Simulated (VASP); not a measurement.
# V in VASP: further runs

V is run at these levels: r2SCAN; tasks: single point, relaxation of cell and atoms.

All numbers are computed with VASP 6.6.1; they aren't measurements. Logs are shortened: lines on timing, memory, paths and dates and some standing lists are left out, and cuts for length are marked.

**1. The cell of the first run**

It takes space group R-3m (No. 166, trigonal). The conventional cell has a = 4.143 Å, b = 4.143 Å, c = 2.681 Å, α = 90.00°, β = 90.00°, γ = 120.00°. V (site symmetry -3m) has 14 V at 2.55 to 2.99 Å within 3.4 Å.

**2. Single point, r2SCAN**

Contents of POSCAR:

```
V
1.0
    2.0713717239      1.1959070224      0.8935314905
   -2.0713717239      1.1959070224      0.8935314905
    0.0000000000     -2.3918140448      0.8935314904
V
1
Direct
    0.5000000000      0.5000000000      0.5000000000
```

Contents of INCAR.step1:

```
SYSTEM = V
PREC = Accurate
ENCUT = 520
ISMEAR = 0
SIGMA = 0.1
LREAL = .False.
LASPH = .True.
NELM = 60
NBANDS = 12
GGA = PE
ALGO = Normal
EDIFF = 1E-4
LWAVE = .True.
LCHARG = .False.
```

Contents of INCAR.step2:

```
SYSTEM = V
PREC = Accurate
ENCUT = 520
EDIFF = 1E-7
ISMEAR = 0
SIGMA = 0.1
LREAL = .False.
LASPH = .True.
NELM = 60
ALGO = Normal
ISIF = 2
LWAVE = .False.
LCHARG = .False.
METAGGA = R2SCAN
LMIXTAU = .True.
NBANDS = 12
ISTART = 1
```

Contents of KPOINTS:

```
Automatic mesh
0
Gamma
  9 9 9
  0 0 0
```

Potentials or basis: VASP PAW PBE potentials, release 64 (V_sv).

The run is started by

```sh
> cat potpaw_PBE.64/V_sv/POTCAR > POTCAR
> cp INCAR.step1 INCAR
> mpirun -np 1 vasp_std > vasp.out
> cp INCAR.step2 INCAR
> mpirun -np 1 vasp_std > vasp.out
```

OUTCAR:

```text
SYSTEM = V
   PREC = Accurate
   ENCUT = 520
   EDIFF = 1E-7
   ISMEAR = 0
   LREAL = .False.
   LASPH = .True.
   NELM = 60
   ISIF = 2
   METAGGA = R2SCAN
   ISTART = 1

 ion  position               nearest neighbor table
   1  0.500  0.500  0.500-

  LATTYP: Found a trigonal (rhomboedric) cell.
 ALAT       =     2.5532671128
 COS(alpha) =    -0.3162960553

  Lattice vectors:

 A1 = (   2.0713717239,   1.1959070224,   0.8935314905)
 A2 = (  -2.0713717239,   1.1959070224,   0.8935314905)
 A3 = (   0.0000000000,  -2.3918140448,   0.8935314904)

Analysis of symmetry for initial positions (statically):
=====================================================================
 Subroutine PRICEL returns:
 Original cell was already a primitive cell.

 Routine SETGRP: Setting up the symmetry group for a
 trigonal (rhombohedral) supercell.

 Subroutine GETGRP returns: Found 12 space group operations
 (whereof 12 operations were pure point group operations)
 out of a pool of 12 trial point group operations.

The static configuration has the point symmetry D_3d.

Analysis of symmetry for dynamics (positions and initial velocities):
=====================================================================
 Subroutine PRICEL returns:
 Original cell was already a primitive cell.

 Routine SETGRP: Setting up the symmetry group for a
 trigonal (rhombohedral) supercell.

 Subroutine GETGRP returns: Found 12 space group operations
 (whereof 12 operations were pure point group operations)
 out of a pool of 12 trial point group operations.

The dynamic configuration has the point symmetry D_3d.

 Subroutine INISYM returns: Found 12 space group operations
 (whereof 12 operations are pure point group operations),
 and found     1 'primitive' translations

----------------------------------------------------------------------------------------

                                     Primitive cell

  volume of cell :      13.2806

  direct lattice vectors                    reciprocal lattice vectors
     2.071371724  1.195907022  0.893531491     0.241385935  0.139364234  0.373051579
    -2.071371724  1.195907022  0.893531491    -0.241385935  0.139364234  0.373051579
     0.000000000 -2.391814045  0.893531490     0.000000000 -0.278728469  0.373051579

  length of vectors
     2.553267113  2.553267113  2.553267113     0.465679117  0.465679117  0.465679117

[... 83 lines left out ...]
   NFREE  =      0    steps in history (QN), initial steepest desc. (CG)
   ISIF   =      2    stress and relaxation
   ISYM   =      2    0-nonsym 1-usesym 2-fastsym
   POTIM  = 0.5000    time-step for ionic-motion
   TEBEG  =    0.0;   TEEND  =   0.0 temperature during run
   PSTRESS=    0.0 pullay stress
   NELECT =      13.0000    total number of electrons
   NUPDOWN=      -1.0000    fix difference up-down
   EMIN   =  10.00;   EMAX   =-10.00  energy-range for DOS
   EFERMI =   0.00;   METHOD = LEGACY
   ISMEAR =     0;   SIGMA  =   0.10  broadening in eV -4-tet -1-fermi 0-gaus
   EFERMI_NEDOS =   21; number of points for ismear=-14 and -15
   IALGO  =     38    algorithm
   IMIX   =      4    mixing-type and parameters
     AMIX     =   0.40;   BMIX     =  1.00
     AMIX_MAG =   1.60;   BMIX_MAG =  1.00
  volume/ion in A,a.u.               =      13.28        89.62
  Fermi-wavevector in a.u.,A,eV,Ry     =   1.625488  3.071727 35.949465  2.642211
  Thomas-Fermi vector in A             =   2.718603
   LORBIT       =      0    0 simple, 1 ext, 2 COOP (PROOUT), +10 PAW based schemes
   METAGGA = R2SCAN    functional components
   LHFCALC =     F    Hartree Fock is set to
   AEXX    =    0.0000 exact exchange contribution
   IVDW    =     0    specifies the selected vdW correction
   LEPSILON=     F    determine dielectric tensor
   LRPA    =     F    only Hartree local field effects (RPA)
 non-spin polarized calculation
 Gauss-broadening in eV      SIGMA  =   0.10
  energy-cutoff  :      520.00
  volume of cell :       13.28
 maximum number of plane-waves:       376
   NGX =  9   NGY =  9   NGZ =  9

 number of electron      13.0000001 magnetization

 Free energy of the ion-electron system (eV)
  ---------------------------------------------------
  ext. energy  EPLUGINS =         0.00000000
  ---------------------------------------------------
  free energy    TOTEN  =       -14.13425663 eV

  energy without entropy =      -14.12686507  energy(sigma->0) =      -14.13056085

 E-fermi :   9.8333     XC(G=0): -14.1503

 val. band max:        9.7995128860   @ k =  -0.2222  -0.2222   0.1111
 cond. band min:       9.8353100095   @ k =  -0.4444   0.3333   0.2222
 fundamental gap:      0.0357971235
 Fermi energy:         9.8333174445

 k-point     1 :       0.0000    0.0000    0.0000
  band No.  band energies     occupation
      1     -56.4668      2.00000
      2     -28.6607      2.00000
      3     -28.5508      2.00000
      4     -28.5508      2.00000
      5       2.7534      2.00000
      6      10.0483      0.00237
      7      10.0483      0.00237
      8      10.7879      0.00000
      9      12.5908      0.00000
     10      12.5908      0.00000
     11      30.7371      0.00000
     12      30.7371      0.00000
[... 331 lines left out ...]
 k-point    24 :       0.4444    0.4444    0.0000
  band No.  band energies     occupation
      1     -56.2208      2.00000
      2     -29.5583      2.00000
      3     -28.9924      2.00000
      4     -28.6250      2.00000
      5       6.7439      2.00000
      6       8.6928      2.00000
      7      10.8356      0.00000
      8      12.4381      0.00000
      9      13.1209      0.00000
     10      15.1443      0.00000
     11      20.8999      0.00000
     12      25.0143      0.00000

 [... further k-points ...]

------------------------ aborting loop because EDIFF is reached ----------------------------------------

  FORCE on cell =-STRESS in cart. coord.  units (eV):
  Direction    XX          YY          ZZ          XY          YZ          ZX
  --------------------------------------------------------------------------------------
  -------------------------------------------------------------------------------------
  Total        0.0397086      0.0397086      0.0673061     -0.0000000      0.0000000      0.0000000
  in kB        4.7904808      4.7904808      8.1198598     -0.0000000      0.0000000      0.0000000
  external PRESSURE =       5.9002738 kB  Pullay stress =       0.0000000 kB

 VOLUME and BASIS-vectors are now :
 -----------------------------------------------------------------------------
  energy-cutoff  :      520.00
  volume of cell :       13.28
      direct lattice vectors                 reciprocal lattice vectors
     2.071371724  1.195907022  0.893531491     0.241385935  0.139364234  0.373051579
    -2.071371724  1.195907022  0.893531491    -0.241385935  0.139364234  0.373051579
     0.000000000 -2.391814045  0.893531490     0.000000000 -0.278728469  0.373051579

 POSITION                                       TOTAL-FORCE (eV/Angst)
 -----------------------------------------------------------------------------------
      0.00000      0.00000      1.34030         0.000000      0.000000      0.000000
 -----------------------------------------------------------------------------------
    total drift:                               -0.000000      0.000000      0.000000

  FREE ENERGIE OF THE ION-ELECTRON SYSTEM (eV)
  ---------------------------------------------------
  free  energy   TOTEN  =       -14.1342566291 eV

  energy  without entropy=      -14.1268650735  energy(sigma->0) =      -14.13056085
```

OSZICAR.step1:

```text
N       E                     dE             d eps       ncg     rms          rms(c)
DAV:   1     0.115854226443E+03    0.11585E+03   -0.84231E+03  2040   0.121E+03
DAV:   2    -0.872329877540E+01   -0.12458E+03   -0.12150E+03  2108   0.360E+02
DAV:   3    -0.103388533489E+02   -0.16156E+01   -0.16122E+01  2208   0.491E+01
DAV:   4    -0.103477053490E+02   -0.88520E-02   -0.88519E-02  2236   0.380E+00
DAV:   5    -0.103478174468E+02   -0.11210E-03   -0.11210E-03  2196   0.392E-01    0.187E+01
DAV:   6    -0.901830627469E+01    0.13295E+01   -0.30411E+00  2124   0.290E+01    0.182E+00
DAV:   7    -0.900094509934E+01    0.17361E-01   -0.26489E-02  2132   0.201E+00    0.107E+00
DAV:   8    -0.899314172125E+01    0.78034E-02   -0.50611E-03  2188   0.108E+00    0.684E-02
DAV:   9    -0.899319879640E+01   -0.57075E-04   -0.13484E-04  1640   0.178E-01
   1 F= -.89931988E+01 E0= -.89884575E+01  d E =-.948252E-02
```

Run time: 56 s. Hardware: 1 thread of Intel Xeon Platinum 8375C at 2.90GHz (Ice Lake), shared host; peak memory 0.13 GiB.

What came out:

```yaml
Free_energy: -14.1343 eV
Pressure: 0.6 GPa
Band_gap_on_the_k_mesh: zero (an odd number of electrons rules out a gap without spin polarisation)
```

Caveat: the PAW data sets were made with another functional, which shifts forces and pressure a little.

**3. Single point, r2SCAN**

Contents of POSCAR:

```
V
1.0
    4.1410627716      0.0000000000      0.0000000000
   -2.0705313858      3.5862655588      0.0000000000
    0.0000000000      0.0000000000      2.6678272615
V
3
Direct
    0.3333254742      0.0000000000      0.3333333333
    0.0000000000      0.3333254742      0.6666666667
    0.6666745258      0.6666745258      0.0000000000
```

Contents of INCAR.step1:

```
ALGO = Normal
EDIFF = 1E-4
ENCUT = 520
GGA = PE
ISMEAR = 0
LASPH = True
LCHARG = False
LREAL = False
LWAVE = True
NBANDS = 26
NELM = 100
PREC = Accurate
SIGMA = 0.1
```

Contents of INCAR.step2:

```
ALGO = Normal
EDIFF = 1E-7
ENCUT = 520
ISIF = 2
ISMEAR = 0
ISTART = 1
LASPH = True
LCHARG = False
LMIXTAU = True
LREAL = False
LWAVE = False
METAGGA = R2SCAN
NBANDS = 26
NELM = 100
PREC = Accurate
SIGMA = 0.1
```

Contents of KPOINTS:

```
k-points
0
Gamma
  6 6 4
```

Potentials or basis: VASP PAW PBE potentials, release 64 (V_sv).

The run is started by

```sh
> cat potpaw_PBE.64/V_sv/POTCAR > POTCAR
> cp INCAR.step1 INCAR
> mpirun -np 1 vasp_std > vasp.out
> cp INCAR.step2 INCAR
> mpirun -np 1 vasp_std > vasp.out
```

It took 91 s on 1 thread of Intel Xeon Platinum 8375C at 2.90GHz (Ice Lake), shared host; peak memory 0.16 GiB.

It converged, with:

```
Free energy            : -42.4821 eV
Pressure               : 0.9 GPa
Band gap on the k mesh : zero (an odd number of electrons rules out a gap without spin polarisation)
```

Stress tensor (GPa, compression positive):
```
1.00 0.00 0.00
0.00 1.00 0.00
0.00 0.00 0.75
```

Levels at points of the mesh, in eV from the Fermi level:
```tsv
k point	band 17	band 18	band 19	band 20	band 21	band 22	band 23	band 24
(0.00, 0.00, 0.00)	-0.92	-0.92	-0.92	0.27	0.27	0.98	2.81	2.81
(0.50, 0.00, 0.00)	-0.42	-0.42	-0.16	-0.16	1.87	1.87	1.95	2.66
(0.00, 0.00, 0.50)	-1.21	-1.21	-1.21	-1.21	3.13	3.13	3.13	3.13
(0.50, 0.00, 0.50)	-1.56	-1.23	-0.08	-0.08	1.32	2.35	2.35	2.87
```

Caveat: the k points lie up to 0.59 Å⁻¹ apart, too coarse for converged energies and pressures of a metal; the PAW data sets were made with another functional, which shifts forces and pressure a little.

(Continued in part 2 of 2.)

The gap in the log of VASP goes by the Fermi energy; the results here count the filled bands.